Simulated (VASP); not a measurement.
# B2N (Fm-3m) in VASP: single point with PBE

Aim: the single point of B2N with PBE.

All numbers are computed with VASP 6.6.1; they aren't measurements. Logs are shortened: lines on timing, memory, paths and dates and some standing lists are left out, and cuts for length are marked.

### Step 1. The cell of the first run

Symmetry: Fm-3m, No. 225, cubic system. The conventional cell has a = 4.570 Å, b = 4.570 Å, c = 4.570 Å, α = 90.00°, β = 90.00°, γ = 90.00°. B (site symmetry -43m) has 4 N at 1.98 Å and 6 B at 2.28 Å within 2.6 Å. Within 2.6 Å of N (site symmetry m-3m) lie 8 B at 1.98 Å.

### Step 2. Single point, PBE

Input file INCAR:

```
PREC = Accurate
ENCUT = 600
EDIFF = 1E-6
ISMEAR = 0
SIGMA = 0.2
LREAL = F
LASPH = T
NELM = 120
ALGO = Normal
ISIF = 2
LWAVE = F
LCHARG = T
GGA = PE
LELF = T
LVHAR = T
NBANDS = 12
GGA_COMPAT = F
```

Input file KPOINTS:

```
regular mesh
0
Gamma
  7 7 7
```

Input file POSCAR:

```
B2N
1.0
    0.0000000000      2.2848108792      2.2848108792
    2.2848108792      0.0000000000      2.2848108792
    2.2848108792      2.2848108792      0.0000000000
B N
2 1
Direct
    0.2500000000      0.2500000000      0.2500000000
    0.7500000000      0.7500000000      0.7500000000
    0.0000000000      0.0000000000      0.0000000000
```

Potentials or basis: VASP PAW PBE potentials, release 64 (B, N).

Started as:

```
cat potpaw_PBE.64/B/POTCAR potpaw_PBE.64/N/POTCAR > POTCAR
mpirun -np 1 vasp_std > vasp.out
```

OUTCAR:

```text
PREC = Accurate
   ENCUT = 600
   EDIFF = 1E-6
   ISMEAR = 0
   LREAL = F
   LASPH = T
   NELM = 120
   ISIF = 2
   GGA = PE

 ion  position               nearest neighbor table
   1  0.250  0.250  0.250-
   2  0.750  0.750  0.750-
   3  0.000  0.000  0.000-

  LATTYP: Found a face centered cubic cell.
 ALAT       =     4.5696217584

  Lattice vectors:

 A1 = (   0.0000000000,   2.2848108792,   2.2848108792)
 A2 = (   2.2848108792,   0.0000000000,   2.2848108792)
 A3 = (   2.2848108792,   2.2848108792,   0.0000000000)

Analysis of symmetry for initial positions (statically):
=====================================================================
 Subroutine PRICEL returns:
 Original cell was already a primitive cell.

 Routine SETGRP: Setting up the symmetry group for a
 face centered cubic supercell.

 Subroutine GETGRP returns: Found 48 space group operations
 (whereof 48 operations were pure point group operations)
 out of a pool of 48 trial point group operations.

The static configuration has the point symmetry O_h .

Analysis of symmetry for dynamics (positions and initial velocities):
=====================================================================
 Subroutine PRICEL returns:
 Original cell was already a primitive cell.

 Routine SETGRP: Setting up the symmetry group for a
 face centered cubic supercell.

 Subroutine GETGRP returns: Found 48 space group operations
 (whereof 48 operations were pure point group operations)
 out of a pool of 48 trial point group operations.

The dynamic configuration has the point symmetry O_h .

 Subroutine INISYM returns: Found 48 space group operations
 (whereof 48 operations are pure point group operations),
 and found     1 'primitive' translations

----------------------------------------------------------------------------------------

                                     Primitive cell

  volume of cell :      23.8551

  direct lattice vectors                    reciprocal lattice vectors
     0.000000000  2.284810879  2.284810879    -0.218836493  0.218836493  0.218836493
     2.284810879  0.000000000  2.284810879     0.218836493 -0.218836493  0.218836493
     2.284810879  2.284810879  0.000000000     0.218836493  0.218836493 -0.218836493

  length of vectors
     3.231210533  3.231210533  3.231210533     0.379035924  0.379035924  0.379035924

  position of ions in fractional coordinates (direct lattice)
     0.250000000  0.250000000  0.250000000
     0.750000000  0.750000000  0.750000000
     0.000000000  0.000000000  0.000000000

  ion indices of the primitive-cell ions
   primitive index   ion index
                 1           1
                 2           2
                 3           3

----------------------------------------------------------------------------------------

 KPOINTS: regular mesh

Automatic generation of k-mesh.
 Grid dimensions read from file:
 generate k-points for:    7    7    7

 Generating k-lattice:

  Cartesian coordinates                     Fractional coordinates (reciprocal lattice)
    -0.031262356  0.031262356  0.031262356     0.142857143  0.000000000  0.000000000
     0.031262356 -0.031262356  0.031262356     0.000000000  0.142857143  0.000000000
     0.031262356  0.031262356 -0.031262356     0.000000000  0.000000000  0.142857143

  Length of vectors
     0.054147989  0.054147989  0.054147989

  Shift w.r.t. Gamma in fractional coordinates (k-lattice)
     0.000000000  0.000000000  0.000000000

 Subroutine IBZKPT returns following result:
 ===========================================

 Found     20 irreducible k-points:

 Following reciprocal coordinates:
            Coordinates               Weight
  0.000000  0.000000  0.000000      1.000000
  0.142857  0.000000  0.000000      8.000000
  0.285714  0.000000  0.000000      8.000000
  0.428571  0.000000  0.000000      8.000000
  0.142857  0.142857  0.000000      6.000000
  0.285714  0.142857  0.000000     24.000000
[... 12 lines left out ...]
 -0.428571  0.428571  0.142857     24.000000
 -0.285714  0.428571  0.142857     24.000000
   k-points           NKPTS =     20   k-points in BZ     NKDIM =     20   number of bands    NBANDS=     12
   number of dos      NEDOS =    301   number of ions     NIONS =      3
   total plane-waves  NPLWV =  21952
   dimension x,y,z NGX =    28 NGY =   28 NGZ =   28
   dimension x,y,z NGXF=    56 NGYF=   56 NGZF=   56
   ions per type =               2   1
   NGX,Y,Z   is equivalent  to a cutoff of  14.41, 14.41, 14.41 a.u.
   NGXF,Y,Z  is equivalent  to a cutoff of  28.81, 28.81, 28.81 a.u.
 SYSTEM =  unknown system
   PREC   = accura    normal or accurate (medium, high low for compatibility)
   ISTART =      0    job   : 0-new  1-cont  2-samecut
   ICHARG =      2    charge: 1-file 2-atom 10-const
   ISPIN  =      1    spin polarized calculation?
   LNONCOLLINEAR =      F non collinear calculations
   LSORBIT =      F    spin-orbit coupling
   LASPH  =      T    aspherical Exc in radial PAW
   ENCUT  =  600.0 eV  44.10 Ry    6.64 a.u.   6.45  6.45  6.45*2*pi/ulx,y,z
   NELM   =    120;   NELMIN=  2; NELMDL= -5     # of ELM steps
   EDIFF  = 0.1E-05   stopping-criterion for ELM
   LREAL  =      F    real-space projection
   EDIFFG = 0.1E-04   stopping-criterion for IOM
   NSW    =      0    number of steps for IOM
   IBRION =     -1    ionic relax: 0-MD 1-quasi-New 2-CG
   NFREE  =      0    steps in history (QN), initial steepest desc. (CG)
   ISIF   =      2    stress and relaxation
   ISYM   =      2    0-nonsym 1-usesym 2-fastsym
   POTIM  = 0.5000    time-step for ionic-motion
   TEBEG  =    0.0;   TEEND  =   0.0 temperature during run
   PSTRESS=    0.0 pullay stress
   NELECT =      11.0000    total number of electrons
   NUPDOWN=      -1.0000    fix difference up-down
   EMIN   =  10.00;   EMAX   =-10.00  energy-range for DOS
   EFERMI =   0.00;   METHOD = LEGACY
   ISMEAR =     0;   SIGMA  =   0.20  broadening in eV -4-tet -1-fermi 0-gaus
   EFERMI_NEDOS =   21; number of points for ismear=-14 and -15
   IALGO  =     38    algorithm
   IMIX   =      4    mixing-type and parameters
     AMIX     =   0.40;   BMIX     =  1.00
     AMIX_MAG =   1.60;   BMIX_MAG =  1.00
  volume/ion in A,a.u.               =       7.95        53.66
  Fermi-wavevector in a.u.,A,eV,Ry     =   1.264772  2.390072 21.764525  1.599647
  Thomas-Fermi vector in A             =   2.398060
   LORBIT       =      0    0 simple, 1 ext, 2 COOP (PROOUT), +10 PAW based schemes
   GGA     = PE    functional components
   LHFCALC =     F    Hartree Fock is set to
   AEXX    =    0.0000 exact exchange contribution
   IVDW    =     0    specifies the selected vdW correction
   LEPSILON=     F    determine dielectric tensor
   LRPA    =     F    only Hartree local field effects (RPA)
 non-spin polarized calculation
 Gauss-broadening in eV      SIGMA  =   0.20
  energy-cutoff  :      600.00
  volume of cell :       23.86
 maximum number of plane-waves:       821
 NGX is ok and might be reduce to    28
   NGX = 13   NGY = 13   NGZ = 13

 number of electron      11.0000000 magnetization

 Free energy of the ion-electron system (eV)
  ---------------------------------------------------
  ext. energy  EPLUGINS =         0.00000000
  ---------------------------------------------------
  free energy    TOTEN  =       -14.43885801 eV

  energy without entropy =      -14.41819321  energy(sigma->0) =      -14.42852561

 E-fermi :   7.3016     XC(G=0): -11.7775

 val. band max:        7.2010426095   @ k =  -0.1429   0.1429   0.0000
 cond. band min:       7.4355343014   @ k =  -0.1429   0.1429   0.0000
 fundamental gap:      0.2344916919
 Fermi energy:         7.3015567918

 k-point     1 :       0.0000    0.0000    0.0000
  band No.  band energies     occupation
      1     -12.4771      2.00000
      2       2.6714      2.00000
      3       2.6714      2.00000
      4       2.6714      2.00000
      5       3.3982      2.00000
      6       6.4223      2.00000
      7       6.4223      2.00000
      8       6.4223      2.00000
      9      11.1954      0.00000
     10      14.1426      0.00000
     11      14.1426      0.00000
     12      14.1426      0.00000

 k-point     2 :       0.1429    0.0000    0.0000
  band No.  band energies     occupation
      1     -12.2055      2.00000
      2       0.2554      2.00000
      3       2.2906      2.00000
      4       2.2906      2.00000
      5       4.3761      2.00000
      6       6.9763      1.97856
      7       6.9763      1.97856
      8       7.1908      1.56661
      9      11.9193      0.00000
     10      13.4421      0.00000
     11      13.4421      0.00000
     12      14.2923      0.00000

 k-point     3 :       0.2857    0.0000    0.0000
  band No.  band energies     occupation
      1     -11.4650      2.00000
      2      -2.5344      2.00000
      3       1.6923      2.00000
      4       1.6923      2.00000
      5       4.2319      2.00000
      6       7.6855      0.00663
      7       7.6855      0.00663
      8       9.0511      0.00000
      9      12.3233      0.00000
     10      12.9925      0.00000
     11      12.9925      0.00000
     12      15.2121      0.00000

 k-point     4 :       0.4286    0.0000    0.0000
  band No.  band energies     occupation
      1     -10.6284      2.00000
      2      -4.4867      2.00000
      3       1.3419      2.00000
      4       1.3419      2.00000
      5       4.0101      2.00000
      6       7.7708      0.00091
      7       7.7708      0.00091
      8      10.8249      0.00000
      9      12.2205      0.00000
     10      13.5240      0.00000
     11      13.5240      0.00000
     12      15.0149      0.00000

 k-point     5 :       0.1429    0.1429    0.0000
  band No.  band energies     occupation
      1     -12.1150      2.00000
      2       0.4540      2.00000
      3       1.5970      2.00000
      4       1.5970      2.00000
      5       5.3832      2.00000
      6       5.8377      2.00000
      7       7.6953      0.00537
      8       7.6953      0.00537
      9      11.7226      0.00000
     10      12.3258      0.00000
     11      14.7922      0.00000
     12      14.7922      0.00000
[... 168 lines left out ...]
      1     -10.8684      2.00000
      2      -2.6563      2.00000
      3      -0.8927      2.00000
      4       0.6165      2.00000
      5       6.3463      2.00000
      6       6.5917      2.00000
      7       8.2651      0.00000
      8       9.8728      0.00000
      9      11.4401      0.00000
     10      14.1377      0.00000
     11      14.3208      0.00000
     12      16.2892      0.00000

 k-point    18 :      -0.4286    0.2857    0.1429
  band No.  band energies     occupation
      1     -10.1644      2.00000
      2      -3.7804      2.00000
      3      -1.6190      2.00000
      4      -0.0295      2.00000
      5       6.2831      2.00000
      6       7.4533      0.28335
      7       9.1913      0.00000
      8      10.5233      0.00000
      9      11.5846      0.00000
     10      13.0696      0.00000
     11      14.8194      0.00000
     12      16.1222      0.00000

 k-point    19 :      -0.4286    0.4286    0.1429
  band No.  band energies     occupation
      1      -9.9018      2.00000
      2      -3.5491      2.00000
      3      -1.7007      2.00000
      4      -1.0932      2.00000
      5       6.1030      2.00000
      6       6.1245      2.00000
      7       9.5937      0.00000
      8      11.5310      0.00000
      9      12.1047      0.00000
     10      13.8467      0.00000
     11      15.5111      0.00000
     12      16.2585      0.00000

 k-point    20 :      -0.2857    0.4286    0.1429
  band No.  band energies     occupation
      1      -9.7727      2.00000
      2      -3.0867      2.00000
      3      -2.9620      2.00000
      4      -0.9692      2.00000
      5       6.3829      2.00000
      6       8.8829      0.00000
      7       9.2447      0.00000
      8       9.2983      0.00000
      9      12.5766      0.00000
     10      12.7251      0.00000
     11      15.5976      0.00000
     12      16.1347      0.00000

------------------------ aborting loop because EDIFF is reached ----------------------------------------

  FORCE on cell =-STRESS in cart. coord.  units (eV):
  Direction    XX          YY          ZZ          XY          YZ          ZX
  --------------------------------------------------------------------------------------
  -------------------------------------------------------------------------------------
  Total       -0.0221935     -0.0221935     -0.0221935      0.0000000     -0.0000000     -0.0000000
  in kB       -1.4905790     -1.4905790     -1.4905790      0.0000000     -0.0000000     -0.0000000
  external PRESSURE =      -1.4905790 kB  Pullay stress =       0.0000000 kB

 VOLUME and BASIS-vectors are now :
 -----------------------------------------------------------------------------
  energy-cutoff  :      600.00
  volume of cell :       23.86
      direct lattice vectors                 reciprocal lattice vectors
     0.000000000  2.284810879  2.284810879    -0.218836493  0.218836493  0.218836493
     2.284810879  0.000000000  2.284810879     0.218836493 -0.218836493  0.218836493
     2.284810879  2.284810879  0.000000000     0.218836493  0.218836493 -0.218836493

 POSITION                                       TOTAL-FORCE (eV/Angst)
 -----------------------------------------------------------------------------------
      1.14241      1.14241      1.14241         0.000000     -0.000000      0.000000
      3.42722      3.42722      3.42722        -0.000000      0.000000     -0.000000
      0.00000      0.00000      0.00000         0.000000     -0.000000     -0.000000
 -----------------------------------------------------------------------------------
    total drift:                               -0.000000     -0.000000      0.000000

  FREE ENERGIE OF THE ION-ELECTRON SYSTEM (eV)
  ---------------------------------------------------
  free  energy   TOTEN  =       -14.4388580062 eV

  energy  without entropy=      -14.4181932144  energy(sigma->0) =      -14.42852561
```

Wall time 16 s (1 thread of Intel Xeon 8259CL, shared host); peak memory 0.15 GiB.

What came out:

```yaml
Free_energy: -14.4389 eV
Pressure: -0.1 GPa
```
